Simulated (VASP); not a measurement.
# As (R-3m) in VASP: a series of runs

As is run at these levels: PBEsol+D3(BJ); tasks: single point.

All numbers are computed with VASP 6.6.1; they aren't measurements. Logs are shortened: lines on timing, memory, paths and dates and some standing lists are left out, and cuts for length are marked.

### Step 1. The cell of the first run

The structure is trigonal, space group R-3m (No. 166). Conventional cell: a = 3.762 Å, b = 3.762 Å, c = 10.542 Å, α = 90.00°, β = 90.00°, γ = 120.00°. Within 3.3 Å of As (site symmetry 3m) lie 6 As at 2.51 to 3.14 Å.

### Step 2. Single point, PBEsol+D3(BJ)

INCAR reads:

```
SYSTEM = As
ALGO = Normal
EDIFF = 1E-6
ENCUT = 510
GGA = PS
GGA_COMPAT = .FALSE.
ISIF = 2
ISMEAR = -1
IVDW = 12
LASPH = .TRUE.
LCHARG = .FALSE.
LREAL = .FALSE.
LWAVE = .FALSE.
NBANDS = 22
NELM = 120
PREC = Accurate
SIGMA = 0.1
```

KPOINTS reads:

```
k-points
0
G
  8 8 8
  0 0 0
```

POSCAR reads:

```
As
1.0
    1.8807970000      1.0858790000      3.5140620000
   -1.8807970000      1.0858790000      3.5140620000
    0.0000000000     -2.1717570000      3.5140620000
As
2
Direct
    0.7740000000      0.7740000000      0.7740000000
    0.2260000000      0.2260000000      0.2260000000
```

Potentials or basis: VASP PAW PBE potentials, release 64 (As_d).

Started as:

```
$ cat potpaw_PBE.64/As_d/POTCAR > POTCAR
$ mpirun -np 1 vasp_std > vasp.out
```

OUTCAR:

```text
SYSTEM = As
   EDIFF = 1E-6
   ENCUT = 510
   GGA = PS
   ISIF = 2
   ISMEAR = -1
   IVDW = 12
   LASPH = .TRUE.
   LREAL = .FALSE.
   NELM = 120
   PREC = Accurate
 IVDW          = 12

 ion  position               nearest neighbor table
   1  0.774  0.774  0.774-   2 2.51   2 2.51   2 2.51
   2  0.226  0.226  0.226-   1 2.51   1 2.51   1 2.51

  LATTYP: Found a trigonal (rhomboedric) cell.
 ALAT       =     4.1310001571
 COS(alpha) =     0.5854246715

  Lattice vectors:

 A1 = (   1.8807970000,   1.0858790000,   3.5140620000)
 A2 = (  -1.8807970000,   1.0858790000,   3.5140620000)
 A3 = (   0.0000000000,  -2.1717570000,   3.5140620000)

Analysis of symmetry for initial positions (statically):
=====================================================================
 Subroutine PRICEL returns:
 Original cell was already a primitive cell.

 Routine SETGRP: Setting up the symmetry group for a
 trigonal (rhombohedral) supercell.

 Subroutine GETGRP returns: Found 12 space group operations
 (whereof 12 operations were pure point group operations)
 out of a pool of 12 trial point group operations.

The static configuration has the point symmetry D_3d.

Analysis of symmetry for dynamics (positions and initial velocities):
=====================================================================
 Subroutine PRICEL returns:
 Original cell was already a primitive cell.

 Routine SETGRP: Setting up the symmetry group for a
 trigonal (rhombohedral) supercell.

 Subroutine GETGRP returns: Found 12 space group operations
 (whereof 12 operations were pure point group operations)
 out of a pool of 12 trial point group operations.

The dynamic configuration has the point symmetry D_3d.

 Subroutine INISYM returns: Found 12 space group operations
 (whereof 12 operations are pure point group operations),
 and found     1 'primitive' translations

----------------------------------------------------------------------------------------

                                     Primitive cell

  volume of cell :      43.0610

  direct lattice vectors                    reciprocal lattice vectors
     1.880797000  1.085879000  3.514062000     0.265844746  0.153485534  0.094856972
    -1.880797000  1.085879000  3.514062000    -0.265844746  0.153485534  0.094856972
     0.000000000 -2.171757000  3.514062000     0.000000000 -0.306971067  0.094857016

  length of vectors
     4.131000157  4.131000157  4.130999904     0.321292831  0.321292831  0.321292841

  position of ions in fractional coordinates (direct lattice)
     0.774000000  0.774000000  0.774000000
     0.226000000  0.226000000  0.226000000

  ion indices of the primitive-cell ions
   primitive index   ion index
                 1           1
                 2           2

----------------------------------------------------------------------------------------

 KPOINTS: k-points

Automatic generation of k-mesh.
 Grid dimensions read from file:
 generate k-points for:    8    8    8

 Generating k-lattice:

  Cartesian coordinates                     Fractional coordinates (reciprocal lattice)
     0.033230593  0.019185692  0.011857122     0.125000000  0.000000000  0.000000000
    -0.033230593  0.019185692  0.011857122     0.000000000  0.125000000  0.000000000
     0.000000000 -0.038371383  0.011857127    -0.000000000 -0.000000000  0.125000000

  Length of vectors
     0.040161604  0.040161604  0.040161605

  Shift w.r.t. Gamma in fractional coordinates (k-lattice)
     0.000000000  0.000000000  0.000000000

 Subroutine IBZKPT returns following result:
 ===========================================

 Found     65 irreducible k-points:

 Following reciprocal coordinates:
            Coordinates               Weight
  0.000000  0.000000  0.000000      1.000000
  0.125000  0.000000 -0.000000      6.000000
  0.250000  0.000000 -0.000000      6.000000
  0.375000  0.000000 -0.000000      6.000000
  0.500000  0.000000 -0.000000      3.000000
  0.125000  0.125000 -0.000000      6.000000
[... 16 lines left out ...]
  0.250000  0.125000  0.125000      6.000000
  0.375000  0.125000  0.125000      6.000000
 [... further k-points ...]
   k-points           NKPTS =     65   k-points in BZ     NKDIM =     65   number of bands    NBANDS=     22
   number of dos      NEDOS =    301   number of ions     NIONS =      2
   total plane-waves  NPLWV =  27000
   dimension x,y,z NGX =    30 NGY =   30 NGZ =   30
   dimension x,y,z NGXF=    60 NGYF=   60 NGZF=   60
   ions per type =               2
   NGX,Y,Z   is equivalent  to a cutoff of  12.07, 12.07, 12.07 a.u.
   NGXF,Y,Z  is equivalent  to a cutoff of  24.15, 24.15, 24.15 a.u.
 SYSTEM =  As
   PREC   = accura    normal or accurate (medium, high low for compatibility)
   ISTART =      0    job   : 0-new  1-cont  2-samecut
   ICHARG =      2    charge: 1-file 2-atom 10-const
   ISPIN  =      1    spin polarized calculation?
   LNONCOLLINEAR =      F non collinear calculations
   LSORBIT =      F    spin-orbit coupling
   LASPH  =      T    aspherical Exc in radial PAW
   ENCUT  =  510.0 eV  37.48 Ry    6.12 a.u.   7.61  7.61  7.61*2*pi/ulx,y,z
   NELM   =    120;   NELMIN=  2; NELMDL= -5     # of ELM steps
   EDIFF  = 0.1E-05   stopping-criterion for ELM
   LREAL  =      F    real-space projection
   EDIFFG = 0.1E-04   stopping-criterion for IOM
   NSW    =      0    number of steps for IOM
   IBRION =     -1    ionic relax: 0-MD 1-quasi-New 2-CG
   NFREE  =      0    steps in history (QN), initial steepest desc. (CG)
   ISIF   =      2    stress and relaxation
   ISYM   =      2    0-nonsym 1-usesym 2-fastsym
   POTIM  = 0.5000    time-step for ionic-motion
   TEBEG  =    0.0;   TEEND  =   0.0 temperature during run
   PSTRESS=    0.0 pullay stress
   NELECT =      30.0000    total number of electrons
   NUPDOWN=      -1.0000    fix difference up-down
   EMIN   =  10.00;   EMAX   =-10.00  energy-range for DOS
   EFERMI =   0.00;   METHOD = LEGACY
   ISMEAR =    -1;   SIGMA  =   0.10  broadening in eV -4-tet -1-fermi 0-gaus
   EFERMI_NEDOS =   21; number of points for ismear=-14 and -15
   IALGO  =     38    algorithm
   IMIX   =      4    mixing-type and parameters
     AMIX     =   0.40;   BMIX     =  1.00
     AMIX_MAG =   1.60;   BMIX_MAG =  1.00
  volume/ion in A,a.u.               =      21.53       145.29
  Fermi-wavevector in a.u.,A,eV,Ry     =   1.451289  2.742539 28.657138  2.106240
  Thomas-Fermi vector in A             =   2.568803
   LORBIT       =      0    0 simple, 1 ext, 2 COOP (PROOUT), +10 PAW based schemes
   GGA     = PS    functional components
   LHFCALC =     F    Hartree Fock is set to
   AEXX    =    0.0000 exact exchange contribution
   IVDW    =    12    specifies the selected vdW correction
   LEPSILON=     F    determine dielectric tensor
   LRPA    =     F    only Hartree local field effects (RPA)
 non-spin polarized calculation
  energy-cutoff  :      510.00
  volume of cell :       43.06
 maximum number of plane-waves:      1138
   NGX = 15   NGY = 15   NGZ = 15

 number of electron      29.9999982 magnetization

 Free energy of the ion-electron system (eV)
  ---------------------------------------------------
  ext. energy  EPLUGINS =         0.00000000
  ---------------------------------------------------
  free energy    TOTEN  =       -10.24697614 eV

  energy without entropy =      -10.23974463  energy(sigma->0) =      -10.24336038

 E-fermi :   3.7688     XC(G=0): -10.8489

 val. band max:        3.7006734474   @ k =   0.3750   0.1250   0.1250
 cond. band min:       3.8299510987   @ k =   0.3750   0.2500   0.2500
 fundamental gap:      0.1292776514
 Fermi energy:         3.7687590008

 k-point     1 :       0.0000    0.0000    0.0000
  band No.  band energies     occupation
      1     -32.5605      2.00000
      2     -32.5605      2.00000
      3     -32.5137      2.00000
      4     -32.5137      2.00000
      5     -32.4810      2.00000
      6     -32.4425      2.00000
[... 14 lines left out ...]
     21      11.0225      0.00000
     22      12.4124      0.00000

 k-point     2 :       0.1250    0.0000   -0.0000
  band No.  band energies     occupation
      1     -32.5589      2.00000
      2     -32.5559      2.00000
      3     -32.5121      2.00000
      4     -32.5103      2.00000
      5     -32.4798      2.00000
      6     -32.4448      2.00000
[... 14 lines left out ...]
     21      10.4190      0.00000
     22      13.5687      0.00000

 k-point     3 :       0.2500    0.0000   -0.0000
  band No.  band energies     occupation
      1     -32.5547      2.00000
      2     -32.5432      2.00000
      3     -32.5079      2.00000
      4     -32.5009      2.00000
      5     -32.4763      2.00000
      6     -32.4513      2.00000
[... 14 lines left out ...]
     21      11.3723      0.00000
     22      15.7483      0.00000

 k-point     4 :       0.3750    0.0000   -0.0000
  band No.  band energies     occupation
      1     -32.5501      2.00000
      2     -32.5264      2.00000
      3     -32.5023      2.00000
      4     -32.4882      2.00000
      5     -32.4720      2.00000
      6     -32.4610      2.00000
[... 14 lines left out ...]
     21      13.4190      0.00000
     22      15.2088      0.00000

 k-point     5 :       0.5000    0.0000   -0.0000
  band No.  band energies     occupation
      1     -32.5480      2.00000
      2     -32.5175      2.00000
      3     -32.4964      2.00000
      4     -32.4782      2.00000
      5     -32.4764      2.00000
      6     -32.4697      2.00000
[... 14 lines left out ...]
     21      15.1197      0.00000
     22      15.2819      0.00000

 k-point     6 :       0.1250    0.1250   -0.0000
  band No.  band energies     occupation
      1     -32.5602      2.00000
      2     -32.5537      2.00000
      3     -32.5123      2.00000
      4     -32.5097      2.00000
      5     -32.4796      2.00000
      6     -32.4454      2.00000
[... 14 lines left out ...]
     21      11.0577      0.00000
     22      12.9392      0.00000

 k-point     7 :       0.2500    0.1250   -0.0000
  band No.  band energies     occupation
      1     -32.5577      2.00000
      2     -32.5443      2.00000
      3     -32.5089      2.00000
      4     -32.5039      2.00000
      5     -32.4771      2.00000
      6     -32.4507      2.00000
[... 324 lines left out ...]
      6     -32.4742      2.00000
[... 14 lines left out ...]
     21      14.5850      0.00000
     22      16.5134      0.00000

 k-point    21 :       0.5000    0.5000   -0.0000
  band No.  band energies     occupation
      1     -32.5582      2.00000
      2     -32.5205      2.00000
      3     -32.4984      2.00000
      4     -32.4765      2.00000
      5     -32.4730      2.00000
      6     -32.4674      2.00000
[... 14 lines left out ...]
     21      15.6077      0.00000
     22      15.6615      0.00000

 k-point    22 :       0.1250    0.1250    0.1250
  band No.  band energies     occupation
      1     -32.5589      2.00000
      2     -32.5589      2.00000
      3     -32.5131      2.00000
      4     -32.5131      2.00000
      5     -32.4804      2.00000
      6     -32.4428      2.00000
[... 14 lines left out ...]
     21      10.7301      0.00000
     22      13.1636      0.00000

 k-point    23 :       0.2500    0.1250    0.1250
  band No.  band energies     occupation
      1     -32.5551      2.00000
      2     -32.5551      2.00000
      3     -32.5108      2.00000
      4     -32.5096      2.00000
      5     -32.4791      2.00000
      6     -32.4447      2.00000
[... 14 lines left out ...]
     21      11.1412      0.00000
     22      13.0944      0.00000

 k-point    24 :       0.3750    0.1250    0.1250
  band No.  band energies     occupation
      1     -32.5507      2.00000
      2     -32.5434      2.00000
      3     -32.5063      2.00000
      4     -32.5004      2.00000
      5     -32.4763      2.00000
      6     -32.4508      2.00000
[... 14 lines left out ...]
     21      12.0457      0.00000
     22      14.7914      0.00000

 [... further k-points ...]

------------------------ aborting loop because EDIFF is reached ----------------------------------------

 Edisp (eV)   -0.73427

 E8    (eV) :    -0.4715

  FORCE on cell =-STRESS in cart. coord.  units (eV):
  Direction    XX          YY          ZZ          XY          YZ          ZX
  --------------------------------------------------------------------------------------
  -------------------------------------------------------------------------------------
  Total      -0.55291    -0.55291    -0.75484     0.00000    -0.00000     0.00000
  in kB     -20.57224   -20.57224   -28.08541     0.00000    -0.00000     0.00000
  external pressure =      -23.08 kB  Pullay stress =        0.00 kB

 VOLUME and BASIS-vectors are now :
 -----------------------------------------------------------------------------
  energy-cutoff  :      510.00
  volume of cell :       43.06
      direct lattice vectors                 reciprocal lattice vectors
     1.880797000  1.085879000  3.514062000     0.265844746  0.153485534  0.094856972
    -1.880797000  1.085879000  3.514062000    -0.265844746  0.153485534  0.094856972
     0.000000000 -2.171757000  3.514062000     0.000000000 -0.306971067  0.094857016

 POSITION                                       TOTAL-FORCE (eV/Angst)
 -----------------------------------------------------------------------------------
      0.00000      0.00000      8.15965         0.000000     -0.000000     -0.363772
      0.00000      0.00000      2.38253         0.000000      0.000000      0.363772
 -----------------------------------------------------------------------------------
    total drift:                               -0.000000     -0.000000      0.000000

  FREE ENERGIE OF THE ION-ELECTRON SYSTEM (eV)
  ---------------------------------------------------
  free  energy   TOTEN  =       -10.9812436052 eV

  energy  without entropy=      -10.9740120911  energy(sigma->0) =      -10.97762785
```

Wall time 56 s (1 thread of Intel Xeon Platinum 8259CL at 2.50GHz (Skylake/Cascade Lake), shared host); peak memory 0.2 GiB.

What came out:

| Item | Value |
| --- | --- |
| Free energy | -10.9812 eV |
| Pressure | -2.3 GPa |
| Largest force | 0.364 eV/Å |
| Band gap on the k mesh | zero (bands 15 and 16 overlap by 0.53 eV) |
| Dispersion energy per atom | -0.367 eV |

Forces in eV/Å, atoms in the order of the input:
```
As   0.000  0.000 -0.364
As   0.000  0.000  0.364
```

Levels at points of the mesh, in eV from the Fermi level:
```tsv
k point	band 12	band 13	band 14	band 15	band 16	band 17	band 18	band 19
(0.00, 0.00, 0.00)	-5.91	-2.59	-2.14	-2.14	1.47	2.79	2.79	6.77
(0.50, 0.00, 0.00)	-11.22	-2.98	-2.91	-0.48	-0.47	0.24	1.30	8.77
(0.50, 0.50, 0.00)	-9.85	-6.09	-4.31	-4.25	1.26	5.37	6.78	7.19
(0.50, 0.50, 0.50)	-10.08	-1.89	-1.89	-0.79	0.67	0.67	1.76	7.81
```

Caveat: three body term missing; the PAW data sets were made with another functional, which shifts forces and pressure a little.

### Step 3. Single point, PBEsol+D3(BJ)

INCAR reads:

```
PREC = Accurate
ENCUT = 510
EDIFF = 1E-6
ISMEAR = -1
SIGMA = 0.1
LREAL = False
LASPH = True
NELM = 120
ALGO = Normal
ISIF = 2
LWAVE = False
LCHARG = False
GGA = PS
IVDW = 12
NBANDS = 22
GGA_COMPAT = False
```

KPOINTS reads:

```
regular mesh
0
Gamma
  8 8 8
```

POSCAR is that of step 2.

Potentials or basis: VASP PAW PBE potentials, release 64 (As_d).

Started as:

```
$ cat potpaw_PBE.64/As_d/POTCAR > POTCAR
$ mpirun -np 1 vasp_std > vasp.out
```

OUTCAR:

```text
PREC = Accurate
   ENCUT = 510
   EDIFF = 1E-6
   ISMEAR = -1
   LREAL = False
   LASPH = True
   NELM = 120
   ISIF = 2
   GGA = PS
   IVDW = 12
 IVDW          = 12

 ion  position               nearest neighbor table
   1  0.774  0.774  0.774-   2 2.51   2 2.51   2 2.51
   2  0.226  0.226  0.226-   1 2.51   1 2.51   1 2.51

  LATTYP: Found a trigonal (rhomboedric) cell.
 ALAT       =     4.1310001571
 COS(alpha) =     0.5854246715

  Lattice vectors:

[... 787 lines left out ...]

 Edisp (eV)   -0.73427

 E8    (eV) :    -0.4715

  FORCE on cell =-STRESS in cart. coord.  units (eV):
  Direction    XX          YY          ZZ          XY          YZ          ZX
  --------------------------------------------------------------------------------------
  -------------------------------------------------------------------------------------
  Total      -0.55291    -0.55291    -0.75484     0.00000    -0.00000     0.00000
  in kB     -20.57224   -20.57224   -28.08541     0.00000    -0.00000     0.00000
  external pressure =      -23.08 kB  Pullay stress =        0.00 kB

 VOLUME and BASIS-vectors are now :
 -----------------------------------------------------------------------------
  energy-cutoff  :      510.00
  volume of cell :       43.06
      direct lattice vectors                 reciprocal lattice vectors
     1.880797000  1.085879000  3.514062000     0.265844746  0.153485534  0.094856972
    -1.880797000  1.085879000  3.514062000    -0.265844746  0.153485534  0.094856972
     0.000000000 -2.171757000  3.514062000     0.000000000 -0.306971067  0.094857016

 POSITION                                       TOTAL-FORCE (eV/Angst)
 -----------------------------------------------------------------------------------
      0.00000      0.00000      8.15965         0.000000     -0.000000     -0.363772
      0.00000      0.00000      2.38253         0.000000      0.000000      0.363772
 -----------------------------------------------------------------------------------
    total drift:                               -0.000000     -0.000000      0.000000

  FREE ENERGIE OF THE ION-ELECTRON SYSTEM (eV)
  ---------------------------------------------------
  free  energy   TOTEN  =       -10.9812436052 eV

  energy  without entropy=      -10.9740120911  energy(sigma->0) =      -10.97762785
```

OSZICAR:

```text
N       E                     dE             d eps       ncg     rms          rms(c)
DAV:   1     0.199723140518E+03    0.19972E+03   -0.13100E+04  3778   0.661E+03
DAV:   2     0.190424004582E+02   -0.18068E+03   -0.17181E+03  2908   0.891E+02
DAV:   3    -0.887319326687E+01   -0.27916E+02   -0.27354E+02  3106   0.149E+02
DAV:   4    -0.102670641106E+02   -0.13939E+01   -0.13910E+01  3348   0.386E+01
DAV:   5    -0.102934067822E+02   -0.26343E-01   -0.26342E-01  3220   0.647E+00    0.400E+00
DAV:   6    -0.102622082049E+02    0.31199E-01   -0.11604E-02  3712   0.121E+00    0.233E+00
DAV:   7    -0.102468016029E+02    0.15407E-01   -0.14945E-02  3586   0.129E+00    0.926E-02
DAV:   8    -0.102469626605E+02   -0.16106E-03   -0.13006E-03  3266   0.489E-01    0.298E-02
DAV:   9    -0.102469753181E+02   -0.12658E-04   -0.28125E-05  3534   0.503E-02    0.784E-03
DAV:  10    -0.102469761409E+02   -0.82277E-06   -0.29671E-06  3054   0.273E-02
   1 F= -.10981244E+02 E0= -.10977628E+02  d E =-.723151E-02
```

stdout:

```text
POSCAR found type information on POSCAR As
 POSCAR found :  1 types and       2 ions
 scaLAPACK will be used
 -----------------------------------------------------------------------------
|                                                                             |
|                                                                             |
|     You enforced a specific xc type in the INCAR file but a different       |
|     I HOPE YOU KNOW WHAT YOU ARE DOING!                                     |
|                                                                             |
 -----------------------------------------------------------------------------

 LDA part: xc-table for (Slater+PW92), standard interpolation
 POSCAR, INCAR and KPOINTS ok, starting setup
 FFT: planning ... GRIDC
 FFT: planning ... GRID_SOFT
 FFT: planning ... GRID
 WAVECAR not read
 entering main loop
```

It took 43 s on 1 thread of Intel Xeon Platinum 8259CL at 2.50GHz (Skylake/Cascade Lake), shared host; peak memory 0.2 GiB.

What came out:

* Free energy: -10.9812 eV
* Pressure: -2.3 GPa
* Largest force: 0.364 eV/Å
* Band gap on the k mesh: zero (bands 15 and 16 overlap by 0.53 eV)
* Dispersion energy per atom: -0.367 eV

Forces in eV/Å, atoms in the order of the input:
```
As   0.000  0.000 -0.364
As   0.000  0.000  0.364
```

Caveat: three body term missing; the PAW data sets were made with another functional, which shifts forces and pressure a little.

The gap in the log of VASP goes by the Fermi energy; the results here count the filled bands.